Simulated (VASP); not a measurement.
# GaSb in VASP: notebook

GaSb is run at these levels: PBE+D3(BJ); tasks: single point.

Everything below comes from runs of VASP 6.6.1. Logs are shortened: lines on timing, memory, paths and dates and some standing lists are left out, and cuts for length are marked.

### Step 1. The cell of the first run

The cell holds a slab with vacuum, 4 atoms: a = 4.349 Å, b = 4.349 Å, c = 18.910 Å, α = 90.00°, β = 90.00°, γ = 120.00°.

### Step 2. Single point, PBE+D3(BJ) (layers slid over each other, then relaxed in part)

Contents of INCAR:

```
ALGO     = Normal         # electronic algorithm
DIPOL    = 0.5 0.5 0.347
EDIFF    = 1E-6           # SCF threshold, eV
ENCUT    = 400            # plane-wave cutoff, eV
GGA      = PE             # functional
GGA_COMPAT= False        
IDIPOL   = 3            
ISIF     = 2              # what is computed and relaxed
ISMEAR   = 0              # smearing method
IVDW     = 12             # dispersion correction
LASPH    = True           # aspherical terms in the spheres
LCHARG   = False          # write CHGCAR
LDIPOL   = True         
LREAL    = False          # projectors in reciprocal space
LWAVE    = False          # write WAVECAR
NBANDS   = 26             # bands
NELM     = 120            # most SCF steps
NELMDL   = -8           
PREC     = Accurate       # precision mode
SIGMA    = 0.05           # smearing width, eV
```

Contents of KPOINTS:

```
k-points
0
Gamma
  6 6 1
```

Contents of POSCAR:

```
GaSb
1.0
    4.3491655765      0.0000000000      0.0000000000
   -2.1745827882      3.7664878745      0.0000000000
    0.0000000000      0.0000000000     18.9102903910
Ga Sb
2 2
Direct
    0.3333333334      0.6666666667      0.2932793159
    0.4444444445      1.8888888889      0.4611294142
    0.6666666667      0.3333333333      0.2379656741
    0.7777777778      1.5555555556      0.3971487727
```

Potentials or basis: VASP PAW PBE potentials, release 64 (Ga_d, Sb).

Command:

```sh
$ cat potpaw_PBE.64/Ga_d/POTCAR potpaw_PBE.64/Sb/POTCAR > POTCAR
$ mpirun -np 1 vasp_std > vasp.out
```

OUTCAR:

```text
EDIFF = 1E-6
   ENCUT = 400
   GGA = PE
   ISIF = 2
   ISMEAR = 0
   IVDW = 12
   LASPH = True
   LREAL = False
   NELM = 120
   NELMDL = -8
   PREC = Accurate
 IVDW          = 12

 ion  position               nearest neighbor table
   1  0.333  0.667  0.293-   3 2.72   3 2.72   3 2.72   4 2.96   4 2.96
   2  0.444  0.889  0.461-   4 2.79   4 2.79   4 2.79
   3  0.667  0.333  0.238-   1 2.72   1 2.72   1 2.72   4 3.12
   4  0.778  0.556  0.397-   2 2.79   2 2.79   2 2.79   1 2.96   1 2.96   3 3.12

  LATTYP: Found a hexagonal cell.
 ALAT       =     4.3491655765
 C/A-ratio  =     4.3480272384

  Lattice vectors:

 A1 = (   4.3491655765,   0.0000000000,   0.0000000000)
 A2 = (  -2.1745827882,   3.7664878745,   0.0000000000)
 A3 = (   0.0000000000,   0.0000000000,  18.9102903910)

Analysis of symmetry for initial positions (statically):
=====================================================================
 Subroutine PRICEL returns:
 Original cell was already a primitive cell.

 Routine SETGRP: Setting up the symmetry group for a
 hexagonal supercell.

 Subroutine GETGRP returns: Found  2 space group operations
 (whereof  2 operations were pure point group operations)
 out of a pool of 24 trial point group operations.

The static configuration has the point symmetry C_1h.

Analysis of symmetry for dynamics (positions and initial velocities):
=====================================================================
 Subroutine PRICEL returns:
 Original cell was already a primitive cell.

 Routine SETGRP: Setting up the symmetry group for a
 hexagonal supercell.

 Subroutine GETGRP returns: Found  2 space group operations
 (whereof  2 operations were pure point group operations)
 out of a pool of 24 trial point group operations.

The dynamic configuration has the point symmetry C_1h.

 Subroutine INISYM returns: Found  2 space group operations
 (whereof  2 operations are pure point group operations),
 and found     1 'primitive' translations

----------------------------------------------------------------------------------------

                                     Primitive cell

  volume of cell :     309.7710

  direct lattice vectors                    reciprocal lattice vectors
     4.349165576  0.000000000  0.000000000     0.229929163  0.132749664  0.000000000
    -2.174582788  3.766487875  0.000000000     0.000000000  0.265499328  0.000000000
     0.000000000  0.000000000 18.910290391     0.000000000  0.000000000  0.052881261

  length of vectors
     4.349165576  4.349165576 18.910290391     0.265499328  0.265499328  0.052881261

  position of ions in fractional coordinates (direct lattice)
     0.333333333  0.666666667  0.293279316
     0.444444445  0.888888889  0.461129414
     0.666666667  0.333333333  0.237965674
     0.777777778  0.555555556  0.397148773

  ion indices of the primitive-cell ions
   primitive index   ion index
                 1           1
                 2           2
                 3           3
                 4           4

----------------------------------------------------------------------------------------

 KPOINTS: k-points

Automatic generation of k-mesh.
 Grid dimensions read from file:
 generate k-points for:    6    6    1

 Generating k-lattice:

  Cartesian coordinates                     Fractional coordinates (reciprocal lattice)
     0.038321527  0.022124944  0.000000000     0.166666667  0.000000000  0.000000000
     0.000000000  0.044249888  0.000000000     0.000000000  0.166666667  0.000000000
     0.000000000  0.000000000  0.052881261     0.000000000  0.000000000  1.000000000

  Length of vectors
     0.044249888  0.044249888  0.052881261

  Shift w.r.t. Gamma in fractional coordinates (k-lattice)
     0.000000000  0.000000000  0.000000000

 Subroutine IBZKPT returns following result:
 ===========================================

 Found     13 irreducible k-points:

 Following reciprocal coordinates:
            Coordinates               Weight
  0.000000  0.000000  0.000000      1.000000
  0.166667 -0.000000  0.000000      4.000000
  0.000000  0.166667  0.000000      2.000000
  0.333333  0.000000  0.000000      4.000000
  0.000000  0.333333  0.000000      2.000000
  0.500000 -0.000000  0.000000      2.000000
  0.000000  0.500000  0.000000      1.000000
  0.166667  0.166667  0.000000      4.000000
 -0.333333  0.166667  0.000000      2.000000
  0.333333  0.166667  0.000000      4.000000
 -0.166667  0.500000  0.000000      4.000000
  0.500000  0.333333  0.000000      4.000000
  0.333333  0.333333  0.000000      2.000000
   k-points           NKPTS =     13   k-points in BZ     NKDIM =     13   number of bands    NBANDS=     26
   number of dos      NEDOS =    301   number of ions     NIONS =      4
   total plane-waves  NPLWV =  98784
   dimension x,y,z NGX =    28 NGY =   28 NGZ =  126
   dimension x,y,z NGXF=    56 NGYF=   56 NGZF=  252
   ions per type =               2   2
   NGX,Y,Z   is equivalent  to a cutoff of  10.70, 10.70, 11.08 a.u.
   NGXF,Y,Z  is equivalent  to a cutoff of  21.41, 21.41, 22.15 a.u.
 SYSTEM =  unknown system
   PREC   = accura    normal or accurate (medium, high low for compatibility)
   ISTART =      0    job   : 0-new  1-cont  2-samecut
   ICHARG =      2    charge: 1-file 2-atom 10-const
   ISPIN  =      1    spin polarized calculation?
   LNONCOLLINEAR =      F non collinear calculations
   LSORBIT =      F    spin-orbit coupling
   LASPH  =      T    aspherical Exc in radial PAW
   ENCUT  =  400.0 eV  29.40 Ry    5.42 a.u.   7.09  7.09 30.84*2*pi/ulx,y,z
   NELM   =    120;   NELMIN=  2; NELMDL= -8     # of ELM steps
   EDIFF  = 0.1E-05   stopping-criterion for ELM
   LREAL  =      F    real-space projection
   EDIFFG = 0.1E-04   stopping-criterion for IOM
   NSW    =      0    number of steps for IOM
   IBRION =     -1    ionic relax: 0-MD 1-quasi-New 2-CG
   NFREE  =      0    steps in history (QN), initial steepest desc. (CG)
   ISIF   =      2    stress and relaxation
   ISYM   =      2    0-nonsym 1-usesym 2-fastsym
   POTIM  = 0.5000    time-step for ionic-motion
   TEBEG  =    0.0;   TEEND  =   0.0 temperature during run
   PSTRESS=    0.0 pullay stress
   NELECT =      36.0000    total number of electrons
   NUPDOWN=      -1.0000    fix difference up-down
   EMIN   =  10.00;   EMAX   =-10.00  energy-range for DOS
   EFERMI =   0.00;   METHOD = LEGACY
   ISMEAR =     0;   SIGMA  =   0.05  broadening in eV -4-tet -1-fermi 0-gaus
   EFERMI_NEDOS =   21; number of points for ismear=-14 and -15
   IALGO  =     38    algorithm
   IMIX   =      4    mixing-type and parameters
     AMIX     =   0.40;   BMIX     =  1.00
     AMIX_MAG =   1.60;   BMIX_MAG =  1.00
  volume/ion in A,a.u.               =      77.44       522.61
  Fermi-wavevector in a.u.,A,eV,Ry     =   0.798906  1.509713  8.683919  0.638250
  Thomas-Fermi vector in A             =   1.905907
   LORBIT       =      0    0 simple, 1 ext, 2 COOP (PROOUT), +10 PAW based schemes
   GGA     = PE    functional components
   LHFCALC =     F    Hartree Fock is set to
   AEXX    =    0.0000 exact exchange contribution
   IVDW    =    12    specifies the selected vdW correction
   LEPSILON=     F    determine dielectric tensor
   LRPA    =     F    only Hartree local field effects (RPA)
 non-spin polarized calculation
 Gauss-broadening in eV      SIGMA  =   0.05
  energy-cutoff  :      400.00
  volume of cell :      309.77
 maximum number of plane-waves:      5661
   NGX = 15   NGY = 15   NGZ = 61

 dipolmoment           0.000000      0.000000     -0.000064 electrons x Angstroem

 number of electron      35.9999990 magnetization

 dipolmoment           0.000000      0.000000      0.007221 electrons x Angstroem

 Free energy of the ion-electron system (eV)
  ---------------------------------------------------
  ext. energy  EPLUGINS =         0.00000000
  ---------------------------------------------------
  free energy    TOTEN  =       -13.27953206 eV

  energy without entropy =      -13.27851036  energy(sigma->0) =      -13.27902121

 E-fermi :  -0.8641     XC(G=0):  -4.0524

 val. band max:       -0.9170812843   @ k =   0.0000   0.1667   0.0000
 cond. band min:      -0.8112053158   @ k =   0.0000   0.3333   0.0000
 fundamental gap:      0.1058759685
 Fermi energy:        -0.8641433029

 k-point     1 :       0.0000    0.0000    0.0000
  band No.  band energies     occupation
      1     -15.8731      2.00000
      2     -15.8697      2.00000
      3     -15.8511      2.00000
      4     -15.8419      2.00000
      5     -15.8245      2.00000
      6     -15.5026      2.00000
[... 18 lines left out ...]
     25       3.0677      0.00000
     26       3.1484      0.00000

 k-point     2 :       0.1667   -0.0000    0.0000
  band No.  band energies     occupation
      1     -15.8776      2.00000
      2     -15.8680      2.00000
      3     -15.8507      2.00000
      4     -15.8419      2.00000
      5     -15.8241      2.00000
      6     -15.5083      2.00000
[... 18 lines left out ...]
     25       3.3838      0.00000
     26       3.6726      0.00000

 k-point     3 :       0.0000    0.1667    0.0000
  band No.  band energies     occupation
      1     -15.8797      2.00000
      2     -15.8697      2.00000
      3     -15.8483      2.00000
      4     -15.8389      2.00000
      5     -15.8260      2.00000
      6     -15.5015      2.00000
[... 253 lines left out ...]
 k-point    12 :       0.5000    0.3333    0.0000
  band No.  band energies     occupation
      1     -15.8941      2.00000
      2     -15.8630      2.00000
      3     -15.8500      2.00000
      4     -15.8394      2.00000
      5     -15.8218      2.00000
      6     -15.5225      2.00000
[... 18 lines left out ...]
     25       4.2304      0.00000
     26       5.1494      0.00000

 k-point    13 :       0.3333    0.3333    0.0000
  band No.  band energies     occupation
      1     -15.8920      2.00000
      2     -15.8716      2.00000
      3     -15.8441      2.00000
      4     -15.8385      2.00000
      5     -15.8240      2.00000
      6     -15.5184      2.00000
[... 18 lines left out ...]
     25       4.7997      0.00000
     26       4.8588      0.00000

------------------------ aborting loop because EDIFF is reached ----------------------------------------

 vacuum level on the upper side and lower side of the slab       (xc-potential included)        -0.077        -0.146

 Edisp (eV)   -0.94511

 E8    (eV) :    -0.4633

  FORCE on cell =-STRESS in cart. coord.  units (eV):
  Direction    XX          YY          ZZ          XY          YZ          ZX
  --------------------------------------------------------------------------------------
  -------------------------------------------------------------------------------------
  Total      -0.74740    -0.66619    -0.06057    -0.00000     0.12921     0.00000
  in kB      -3.86564    -3.44562    -0.31329    -0.00000     0.66828     0.00000
  external pressure =       -2.54 kB  Pullay stress =        0.00 kB

 VOLUME and BASIS-vectors are now :
 -----------------------------------------------------------------------------
  energy-cutoff  :      400.00
  volume of cell :      309.77
      direct lattice vectors                 reciprocal lattice vectors
     4.349165576  0.000000000  0.000000000     0.229929163  0.132749664  0.000000000
    -2.174582788  3.766487875  0.000000000     0.000000000  0.265499328  0.000000000
     0.000000000  0.000000000 18.910290391     0.000000000  0.000000000  0.052881261

 POSITION                                       TOTAL-FORCE (eV/Angst)
 -----------------------------------------------------------------------------------
      0.00000      2.51099      5.54600         0.000000      0.333085      0.007448
      0.00000      3.34799      8.72009        -0.000000     -0.106794      0.013181
      2.17458      1.25550      4.50000        -0.000000     -0.303682     -0.023456
      2.17458      2.09249      7.51020         0.000000      0.077391      0.002827
 -----------------------------------------------------------------------------------
    total drift:                                0.000004      0.001042     -0.000453

  FREE ENERGIE OF THE ION-ELECTRON SYSTEM (eV)
  ---------------------------------------------------
  free  energy   TOTEN  =       -14.2246403582 eV

  energy  without entropy=      -14.2236186644  energy(sigma->0) =      -14.22412951

 vacuum level on the upper side and lower side of the slab         3.324         3.254
```

Run time: 2.1 min. Hardware: 1 thread of Intel Xeon 8481C, shared host; peak memory 0.32 GiB.

Results:

```
Free energy                : -14.2246 eV
Largest force              : 0.333 eV/Å
Band gap on the k mesh     : zero (bands 18 and 19 overlap by 0.70 eV)
Dispersion energy per atom : -0.236 eV
```

Forces on the atoms (eV/Å):
```
Ga   0.000  0.333  0.007
Ga   0.000 -0.107  0.013
Sb   0.000 -0.304 -0.023
Sb   0.000  0.077  0.003
```

Levels at points of the mesh, in eV from the Fermi level:
| k point | band 14 | band 15 | band 16 | band 17 | band 18 | band 19 | band 20 | band 21 | band 22 | band 23 |
| --- | --- | --- | --- | --- | --- | --- | --- | --- | --- | --- |
| (0.00, 0.00, 0.00) | -2.41 | -1.46 | -0.76 | -0.55 | 0.29 | 0.55 | 1.07 | 2.02 | 2.75 | 3.32 |
| (0.50, 0.00, 0.00) | -5.30 | -3.24 | -2.07 | -1.61 | -0.79 | 0.19 | 1.18 | 2.09 | 3.02 | 4.34 |
| (0.00, 0.50, 0.00) | -5.67 | -2.63 | -2.56 | -1.41 | -0.83 | -0.41 | 1.18 | 2.04 | 3.00 | 4.00 |

Caveat: the cell differs from its parent crystal (layers slid over each other, then relaxed in part); spin-orbit coupling is left out, which moves the levels of the heavy elements.

### Step 3. Single point, PBE+D3(BJ) (layers slid over each other, then relaxed in part)

Contents of INCAR:

```
SYSTEM = GaSb
PREC     = Accurate       ! precision mode
ENCUT    = 400            ! plane-wave cutoff, eV
EDIFF    = 1E-6           ! SCF threshold, eV
ISMEAR   = 0              ! smearing method
SIGMA    = 0.05           ! smearing width, eV
LREAL    = .FALSE.        ! projectors in reciprocal space
LASPH    = .TRUE.         ! aspherical terms in the spheres
NELM     = 120            ! most SCF steps
ALGO     = Normal         ! electronic algorithm
ISIF     = 2              ! what is computed and relaxed
LWAVE    = .FALSE.        ! write WAVECAR
LCHARG   = .FALSE.        ! write CHGCAR
LDIPOL   = .TRUE.       
IDIPOL   = 3            
DIPOL    = 0.5 0.5 0.348
GGA      = PE             ! functional
IVDW     = 12             ! dispersion correction
NBANDS   = 26             ! bands
GGA_COMPAT= .FALSE.      
NELMDL   = -8
```

Contents of KPOINTS:

```
Automatic mesh
0
G
  6 6 1
  0 0 0
```

Contents of POSCAR:

```
GaSb
1.0
    4.3491655765      0.0000000000      0.0000000000
   -2.1745827882      3.7664878745      0.0000000000
    0.0000000000      0.0000000000     18.9102903910
Ga Sb
2 2
Direct
    0.3333333334      0.6666666667      0.2886438535
    0.2222222222      1.4444444444      0.4618889847
    0.6666666667      0.3333333333      0.2379656741
    0.5555555556      1.1111111111      0.4028114616
```

Potentials or basis: VASP PAW PBE potentials, release 64 (Ga_d, Sb).

Command:

```sh
$ cat potpaw_PBE.64/Ga_d/POTCAR potpaw_PBE.64/Sb/POTCAR > POTCAR
$ mpirun -np 1 vasp_std > vasp.out
```

It took 89 s on 1 thread of Intel Xeon 8481C, shared host; peak memory 0.32 GiB.

It converged, with:

| Property | Result |
| --- | --- |
| Free energy | -14.2587 eV |
| Largest force | 0.418 eV/Å |
| Band gap on the k mesh | 0.04 eV (least direct gap 0.35 eV) |
| Dispersion energy per atom | -0.234 eV |

Forces on the atoms (eV/Å):
```
Ga   0.000 -0.372  0.005
Ga   0.000  0.176  0.015
Sb   0.000  0.418 -0.021
Sb   0.000 -0.222  0.001
```

Levels at points of the mesh, in eV from the valence-band top:
| k point | band 16 | band 17 | band 18 | band 19 | band 20 | band 21 |
| --- | --- | --- | --- | --- | --- | --- |
| (0.00, 0.00, 0.00) | -0.50 | -0.39 | 0.00 | 0.91 | 1.14 | 2.14 |
| (0.50, 0.00, 0.00) | -1.87 | -1.47 | -0.86 | 0.69 | 1.34 | 2.10 |
| (0.00, 0.50, 0.00) | -2.14 | -1.05 | -0.89 | 0.10 | 1.28 | 2.35 |

Caveat: the cell differs from its parent crystal (layers slid over each other, then relaxed in part); semilocal functionals underestimate gaps, and a narrow one can read as zero; spin-orbit coupling is left out, which moves the levels of the heavy elements.

The gap in the log of VASP goes by the Fermi energy; the results here count the filled bands.